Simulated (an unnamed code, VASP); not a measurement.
## Mo: VASP beside the unnamed code

```
Mo
1.0
    -1.48642    1.48642    1.56465
     1.48642   -1.48642    1.56465
     1.48642    1.48642   -1.56465
Mo
1
Direct
  0.00000 0.00000 0.00000
```

Change from the starting cell: strain -0.050 along x and y, +0.000 along z, atoms carried along.

Alike in both runs: task single point; functional PBEsol; k mesh 26 × 26 × 26; occupations gaussian, width 0.15 eV; no spin polarisation.

```csv
,VASP,unnamed code
version,VASP 6.6.1,unnamed code
potentials or method,"VASP PAW PBE potentials, release 64 (Mo_sv)","scalar-relativistic, plane waves, PAW"
plane-wave cutoff (eV),520,420
valence electrons in the cell,14,14
```

The unnamed code gave:

```
gap on the k mesh at the Fermi level (eV)                     : none
pressure (GPa)                                                : 35.9
traceless stress, the component that is largest in VASP (GPa) : -13.17
```

Q: Which values does VASP return?

A: gap on the k mesh at the Fermi level (eV): none; pressure (GPa): 36.8; traceless stress, the component that is largest in VASP (GPa): -13.16.

VASP's potentials were made for PBE, not for PBEsol. A gap of «none» marks a metal or a gap that the smearing closes. Both programs put the cell under a high pressure, so it lies far from rest at this level. The functional is the same, so the differences come from potentials, cutoffs and numerics.

Cost of the runs:

- unnamed code: 5.9 s of wall time on 2 threads of an Arm Neoverse V1, started by `dft run input.yaml --threads 2 --pin off --max-ram 5120MiB --backend cpu --events-out ev --progress --plain --runs-dir out`.

Each run was timed once on a host shared with other jobs, which can slow it. A run may also have computed things that aren't shown. The unnamed code was a development build.
